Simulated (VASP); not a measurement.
# Rh (P4/mmm) in VASP: single point with LDA

Aim: the single point of Rh with LDA.

Program: VASP 6.6.1. These are calculated values, not measurements. Logs are shortened: lines on timing, memory, paths and dates and some standing lists are left out, and cuts for length are marked.

### 1 The cell of the first run

It takes space group P4/mmm (No. 123, tetragonal). The conventional cell has a = 2.768 Å, b = 2.768 Å, c = 5.625 Å, α = 90.00°, β = 90.00°, γ = 90.00°. Within 3.6 Å of Rh (site symmetry 4/mmm) lie 4 Rh at 2.77 Å.

### 2 Single point, LDA

INCAR reads:

```
SYSTEM = Rh
PREC = Accurate
ENCUT = 500
EDIFF = 1E-6
ISMEAR = -1
SIGMA = 0.05
LREAL = .FALSE.
LASPH = .TRUE.
NELM = 120
ALGO = Normal
ISIF = 2
LWAVE = .FALSE.
LCHARG = .FALSE.
GGA = CA
NBANDS = 22
GGA_COMPAT = .FALSE.
```

KPOINTS reads:

```
regular mesh
0
G
  8 8 8
  0 0 0
```

POSCAR reads:

```
Rh
1.0
   -1.9575000000      1.9575000000      5.6250000000
    1.9575000000     -1.9575000000      5.6250000000
    1.9575000000      1.9575000000     -5.6250000000
Rh
2
Direct
    0.7500000000      0.2500000000      0.5000000000
    0.2500000000      0.7500000000      0.5000000000
```

Potentials or basis: VASP PAW LDA potentials, release 64 (Rh_pv).

On the command line:

```
$ cat potpaw_LDA.64/Rh_pv/POTCAR > POTCAR
$ mpirun -np 1 vasp_std > vasp.out
```

OUTCAR:

```text
SYSTEM = Rh
   PREC = Accurate
   ENCUT = 500
   EDIFF = 1E-6
   ISMEAR = -1
   LREAL = .FALSE.
   LASPH = .TRUE.
   NELM = 120
   ISIF = 2
   GGA = CA

 ion  position               nearest neighbor table
   1  0.750  0.250  0.500-   2 2.77   2 2.77   2 2.77   2 2.77
   2  0.250  0.750  0.500-   1 2.77   1 2.77   1 2.77   1 2.77

  LATTYP: Found a body centered tetragonal cell.
 ALAT       =     3.9150000000
 C/A-ratio  =     2.8735632184

  Lattice vectors:

 A1 = (  -1.9575000000,   1.9575000000,   5.6250000000)
 A2 = (   1.9575000000,  -1.9575000000,   5.6250000000)
 A3 = (   1.9575000000,   1.9575000000,  -5.6250000000)

Analysis of symmetry for initial positions (statically):
=====================================================================
 Subroutine PRICEL returns following result:

  LATTYP: Found a simple tetragonal cell.
 ALAT       =     2.7683230483
 C/A-ratio  =     2.0319160379

  Lattice vectors:

 A1 = (  -1.9575000000,   1.9575000000,   0.0000000000)
 A2 = (   1.9575000000,   1.9575000000,   0.0000000000)
 A3 = (   0.0000000000,   0.0000000000,  -5.6250000000)

   2 primitive cells build up your supercell.

 Routine SETGRP: Setting up the symmetry group for a
 body centered tetragonal supercell.

 Subroutine GETGRP returns: Found 16 space group operations
 (whereof 16 operations were pure point group operations)
 out of a pool of 16 trial point group operations.

The static configuration has the point symmetry D_4h.

Analysis of symmetry for dynamics (positions and initial velocities):
=====================================================================
 Subroutine PRICEL returns following result:

  LATTYP: Found a simple tetragonal cell.
 ALAT       =     2.7683230483
 C/A-ratio  =     2.0319160379

  Lattice vectors:

 A1 = (  -1.9575000000,   1.9575000000,   0.0000000000)
 A2 = (   1.9575000000,   1.9575000000,   0.0000000000)
 A3 = (   0.0000000000,   0.0000000000,  -5.6250000000)

   2 primitive cells build up your supercell.

 Routine SETGRP: Setting up the symmetry group for a
 body centered tetragonal supercell.

 Subroutine GETGRP returns: Found 16 space group operations
 (whereof 16 operations were pure point group operations)
 out of a pool of 16 trial point group operations.

The dynamic configuration has the point symmetry D_4h.

 Subroutine INISYM returns: Found 16 space group operations
 (whereof 16 operations are pure point group operations),
 and found     2 'primitive' translations

----------------------------------------------------------------------------------------

                                     Primitive cell

  volume of cell :      43.1078

  direct lattice vectors                    reciprocal lattice vectors
    -1.957500000  1.957500000  0.000000000    -0.255427842  0.255427842  0.000000000
     1.957500000  1.957500000  0.000000000     0.255427842  0.255427842  0.000000000
     0.000000000  0.000000000 -5.625000000     0.000000000  0.000000000 -0.177777778

  length of vectors
     2.768323048  2.768323048  5.625000000     0.361229518  0.361229518  0.177777778

  position of ions in fractional coordinates (direct lattice)
     0.500000000  0.500000000  0.500000000

  ion indices of the primitive-cell ions
   primitive index   ion index
                 1           1

----------------------------------------------------------------------------------------

 KPOINTS: regular mesh

Automatic generation of k-mesh.
 Grid dimensions read from file:
 generate k-points for:    8    8    8

 Generating k-lattice:

  Cartesian coordinates                     Fractional coordinates (reciprocal lattice)
     0.000000000  0.031928480  0.011111111     0.125000000  0.000000000  0.000000000
     0.031928480  0.000000000  0.011111111     0.000000000  0.125000000  0.000000000
     0.031928480  0.031928480  0.000000000     0.000000000  0.000000000  0.125000000

  Length of vectors
     0.033806577  0.033806577  0.045153690

  Shift w.r.t. Gamma in fractional coordinates (k-lattice)
     0.000000000  0.000000000  0.000000000

 Subroutine IBZKPT returns following result:
 ===========================================

 Found     59 irreducible k-points:

 Following reciprocal coordinates:
            Coordinates               Weight
  0.000000  0.000000  0.000000      1.000000
  0.125000  0.000000  0.000000      8.000000
  0.250000  0.000000  0.000000      8.000000
  0.375000  0.000000  0.000000      8.000000
  0.500000  0.000000  0.000000      4.000000
  0.125000  0.125000  0.000000      8.000000
[... 16 lines left out ...]
  0.250000  0.125000  0.125000     16.000000
  0.375000  0.125000  0.125000      8.000000
 [... further k-points ...]
   k-points           NKPTS =     59   k-points in BZ     NKDIM =     59   number of bands    NBANDS=     22
   number of dos      NEDOS =    301   number of ions     NIONS =      2
   total plane-waves  NPLWV = 110592
   dimension x,y,z NGX =    48 NGY =   48 NGZ =   48
   dimension x,y,z NGXF=    96 NGYF=   96 NGZF=   96
   ions per type =               2
   NGX,Y,Z   is equivalent  to a cutoff of  12.73, 12.73, 12.73 a.u.
   NGXF,Y,Z  is equivalent  to a cutoff of  25.46, 25.46, 25.46 a.u.
 SYSTEM =  Rh
   PREC   = accura    normal or accurate (medium, high low for compatibility)
   ISTART =      0    job   : 0-new  1-cont  2-samecut
   ICHARG =      2    charge: 1-file 2-atom 10-const
   ISPIN  =      1    spin polarized calculation?
   LNONCOLLINEAR =      F non collinear calculations
   LSORBIT =      F    spin-orbit coupling
   LASPH  =      T    aspherical Exc in radial PAW
   ENCUT  =  500.0 eV  36.75 Ry    6.06 a.u.  11.43 11.43 11.43*2*pi/ulx,y,z
   NELM   =    120;   NELMIN=  2; NELMDL= -5     # of ELM steps
   EDIFF  = 0.1E-05   stopping-criterion for ELM
   LREAL  =      F    real-space projection
   EDIFFG = 0.1E-04   stopping-criterion for IOM
   NSW    =      0    number of steps for IOM
   IBRION =     -1    ionic relax: 0-MD 1-quasi-New 2-CG
   NFREE  =      0    steps in history (QN), initial steepest desc. (CG)
   ISIF   =      2    stress and relaxation
   ISYM   =      2    0-nonsym 1-usesym 2-fastsym
   POTIM  = 0.5000    time-step for ionic-motion
   TEBEG  =    0.0;   TEEND  =   0.0 temperature during run
   PSTRESS=    0.0 pullay stress
   NELECT =      30.0000    total number of electrons
   NUPDOWN=      -1.0000    fix difference up-down
   EMIN   =  10.00;   EMAX   =-10.00  energy-range for DOS
   EFERMI =   0.00;   METHOD = LEGACY
   ISMEAR =    -1;   SIGMA  =   0.05  broadening in eV -4-tet -1-fermi 0-gaus
   EFERMI_NEDOS =   21; number of points for ismear=-14 and -15
   IALGO  =     38    algorithm
   IMIX   =      4    mixing-type and parameters
     AMIX     =   0.40;   BMIX     =  1.00
     AMIX_MAG =   1.60;   BMIX_MAG =  1.00
  volume/ion in A,a.u.               =      43.11       290.91
  Fermi-wavevector in a.u.,A,eV,Ry     =   1.151472  2.175966 18.039786  1.325887
  Thomas-Fermi vector in A             =   2.288129
   LORBIT       =      0    0 simple, 1 ext, 2 COOP (PROOUT), +10 PAW based schemes
   GGA     = CA    functional components
   LHFCALC =     F    Hartree Fock is set to
   AEXX    =    0.0000 exact exchange contribution
   IVDW    =     0    specifies the selected vdW correction
   LEPSILON=     F    determine dielectric tensor
   LRPA    =     F    only Hartree local field effects (RPA)
 non-spin polarized calculation
  energy-cutoff  :      500.00
  volume of cell :       86.22
 maximum number of plane-waves:      2210
 NGX is ok and might be reduce to    48

 number of electron      29.9999996 magnetization

 Free energy of the ion-electron system (eV)
  ---------------------------------------------------
  ext. energy  EPLUGINS =         0.00000000
  ---------------------------------------------------
  free energy    TOTEN  =       -10.72370479 eV

  energy without entropy =      -10.64478156  energy(sigma->0) =      -10.68424317

 E-fermi :  -0.2973     XC(G=0):  -7.5652

 val. band max:       -0.3065594493   @ k =   0.3750   0.1250   0.0000
 cond. band min:      -0.2880565957   @ k =  -0.1250   0.5000   0.1250
 fundamental gap:      0.0185028536
 Fermi energy:        -0.2972586173

 k-point     1 :       0.0000    0.0000    0.0000
  band No.  band energies     occupation
      1     -45.8199      2.00000
      2     -45.8199      2.00000
      3     -45.5607      2.00000
      4     -45.5607      2.00000
      5     -45.3252      2.00000
      6     -45.2696      2.00000
[... 14 lines left out ...]
     21       6.8090      0.00000
     22      10.6681      0.00000

 k-point     2 :       0.1250    0.0000    0.0000
  band No.  band energies     occupation
      1     -45.8108      2.00000
      2     -45.8101      2.00000
      3     -45.5714      2.00000
      4     -45.5707      2.00000
      5     -45.3231      2.00000
      6     -45.2717      2.00000
[... 14 lines left out ...]
     21       7.3015      0.00000
     22       9.5338      0.00000

 k-point     3 :       0.2500    0.0000    0.0000
  band No.  band energies     occupation
      1     -45.7845      2.00000
      2     -45.7824      2.00000
      3     -45.6013      2.00000
      4     -45.5991      2.00000
      5     -45.3170      2.00000
      6     -45.2776      2.00000
[... 14 lines left out ...]
     21       7.8812      0.00000
     22       8.4742      0.00000

 k-point     4 :       0.3750    0.0000    0.0000
  band No.  band energies     occupation
      1     -45.7443      2.00000
      2     -45.7407      2.00000
      3     -45.6452      2.00000
      4     -45.6415      2.00000
      5     -45.3079      2.00000
      6     -45.2866      2.00000
[... 14 lines left out ...]
     21       8.3705      0.00000
     22       9.9246      0.00000

 k-point     5 :       0.5000    0.0000    0.0000
  band No.  band energies     occupation
      1     -45.6955      2.00000
      2     -45.6955      2.00000
      3     -45.6912      2.00000
      4     -45.6912      2.00000
      5     -45.2972      2.00000
      6     -45.2972      2.00000
[... 14 lines left out ...]
     21      10.0571      0.00000
     22      10.0571      0.00000

 k-point     6 :       0.1250    0.1250    0.0000
  band No.  band energies     occupation
      1     -45.8245      2.00000
      2     -45.7790      2.00000
      3     -45.6039      2.00000
      4     -45.5572      2.00000
      5     -45.3211      2.00000
      6     -45.2736      2.00000
[... 14 lines left out ...]
     21       6.8341      0.00000
     22       9.4536      0.00000

 k-point     7 :       0.2500    0.1250    0.0000
  band No.  band energies     occupation
      1     -45.8189      2.00000
      2     -45.7346      2.00000
      3     -45.6504      2.00000
      4     -45.5645      2.00000
      5     -45.3154      2.00000
      6     -45.2791      2.00000
[... 324 lines left out ...]
      6     -45.2929      2.00000
[... 14 lines left out ...]
     21       6.3697      0.00000
     22       6.8740      0.00000

 k-point    21 :       0.5000    0.5000    0.0000
  band No.  band energies     occupation
      1     -45.8512      2.00000
      2     -45.8512      2.00000
      3     -45.5368      2.00000
      4     -45.5368      2.00000
      5     -45.2969      2.00000
      6     -45.2969      2.00000
[... 14 lines left out ...]
     21       5.8693      0.00000
     22       7.4058      0.00000

 k-point    22 :       0.1250    0.1250    0.1250
  band No.  band energies     occupation
      1     -45.8355      2.00000
      2     -45.7072      2.00000
      3     -45.6795      2.00000
      4     -45.5488      2.00000
      5     -45.3111      2.00000
      6     -45.2832      2.00000
[... 14 lines left out ...]
     21       7.6073      0.00000
     22       7.7947      0.00000

 k-point    23 :       0.2500    0.1250    0.1250
  band No.  band energies     occupation
      1     -45.8307      2.00000
      2     -45.7615      2.00000
      3     -45.6261      2.00000
      4     -45.5552      2.00000
      5     -45.3046      2.00000
      6     -45.2895      2.00000
[... 14 lines left out ...]
     21       6.8636      0.00000
     22       8.6219      0.00000

 k-point    24 :       0.3750    0.1250    0.1250
  band No.  band energies     occupation
      1     -45.8048      2.00000
      2     -45.8048      2.00000
      3     -45.5825      2.00000
      4     -45.5825      2.00000
      5     -45.2970      2.00000
      6     -45.2970      2.00000
[... 14 lines left out ...]
     21       7.4494      0.00000
     22       7.4494      0.00000

 [... further k-points ...]

------------------------ aborting loop because EDIFF is reached ----------------------------------------

  FORCE on cell =-STRESS in cart. coord.  units (eV):
  Direction    XX          YY          ZZ          XY          YZ          ZX
  --------------------------------------------------------------------------------------
  -------------------------------------------------------------------------------------
  Total      -11.2400351    -11.2400351     -0.2856451      0.0000000     -0.0000000      0.0000000
  in kB     -208.8777546   -208.8777546     -5.3082500      0.0000000     -0.0000000      0.0000000
  external PRESSURE =    -141.0212531 kB  Pullay stress =       0.0000000 kB

 VOLUME and BASIS-vectors are now :
 -----------------------------------------------------------------------------
  energy-cutoff  :      500.00
  volume of cell :       86.22
      direct lattice vectors                 reciprocal lattice vectors
    -1.957500000  1.957500000  5.625000000     0.000000000  0.255427842  0.088888889
     1.957500000 -1.957500000  5.625000000     0.255427842  0.000000000  0.088888889
     1.957500000  1.957500000 -5.625000000     0.255427842  0.255427842  0.000000000

 POSITION                                       TOTAL-FORCE (eV/Angst)
 -----------------------------------------------------------------------------------
     -0.00000      1.95750      2.81250         0.000000      0.000000      0.000000
      1.95750     -0.00000      2.81250         0.000000     -0.000000     -0.000000
 -----------------------------------------------------------------------------------
    total drift:                                0.000000      0.000000      0.000000

  FREE ENERGIE OF THE ION-ELECTRON SYSTEM (eV)
  ---------------------------------------------------
  free  energy   TOTEN  =       -10.7237047887 eV

  energy  without entropy=      -10.6447815592  energy(sigma->0) =      -10.68424317
```

It took 97 s on 1 thread of Intel Xeon 8481C, shared host; peak memory 0.29 GiB.

What came out:

* Free energy: -10.7237 eV
* Pressure: -14.1 GPa
* Band gap on the k mesh: zero (bands 15 and 16 overlap by 0.99 eV)

Stress tensor (GPa, compression positive):
```
-20.89   0.00   0.00
  0.00 -20.89   0.00
  0.00   0.00  -0.53
```

Levels at points of the mesh, in eV from the Fermi level:
| k point | band 11 | band 12 | band 13 | band 14 | band 15 | band 16 | band 17 | band 18 | band 19 | band 20 |
| --- | --- | --- | --- | --- | --- | --- | --- | --- | --- | --- |
| (0.00, 0.00, 0.00) | -1.49 | -1.17 | 0.11 | 0.13 | 0.13 | 0.60 | 1.63 | 3.08 | 6.42 | 7.11 |
| (0.50, 0.00, 0.00) | -1.17 | -1.17 | -0.72 | -0.72 | -0.67 | -0.67 | 0.59 | 0.59 | 5.61 | 5.61 |
| (0.50, 0.50, 0.00) | -0.70 | -0.70 | -0.26 | -0.17 | 0.32 | 0.32 | 2.31 | 2.48 | 5.12 | 5.50 |
| (0.50, 0.50, 0.50) | -1.48 | -0.83 | 0.08 | 0.13 | 0.13 | 0.60 | 1.54 | 1.63 | 6.94 | 6.94 |

Caveat: the stress differs along the axes, from -21 to -1 GPa.
